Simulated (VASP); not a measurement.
HfTiSe4 (single layer cut from the bulk crystal), 6 atoms in the cell. The cell holds a slab with vacuum, 6 atoms: a = 6.358 Å, b = 3.677 Å, c = 16.102 Å, α = 90.00°, β = 90.00°, γ = 90.00°. 

```yaml
Program: VASP 6.6.1
Task: single point
Functional: PBE
Potentials_or_basis: VASP PAW PBE potentials, release 64 (Hf_pv, Ti_sv, Se)
Cutoff: 400 eV
k_mesh: 10 × 18 × 1
Occupations: gaussian, width 0.05 eV
Spin: no spin polarisation
Dipole_correction: no
Further_INCAR_settings: ALGO = Normal; EDIFF = 1e-06; NBANDS = 32; NELMDL = -8
```

Potentials or basis: VASP PAW PBE potentials, release 64 (Hf_pv, Ti_sv, Se).

Launch:

```bash
$ cat potpaw_PBE.64/Hf_pv/POTCAR potpaw_PBE.64/Ti_sv/POTCAR potpaw_PBE.64/Se/POTCAR > POTCAR
$ mpirun -np 1 vasp_std > vasp.out
```

Hardware: 1 thread of AMD EPYC 7R43 64-Core Processor (Zen 3), on a shared host.

Question: Estimate the wall time of this run.

Answer: It took 13 min on 1 thread of AMD EPYC 7R43 64-Core Processor (Zen 3) (shared host), peak memory 0.63 GiB. Counts: scf iterations 30, k points 60.
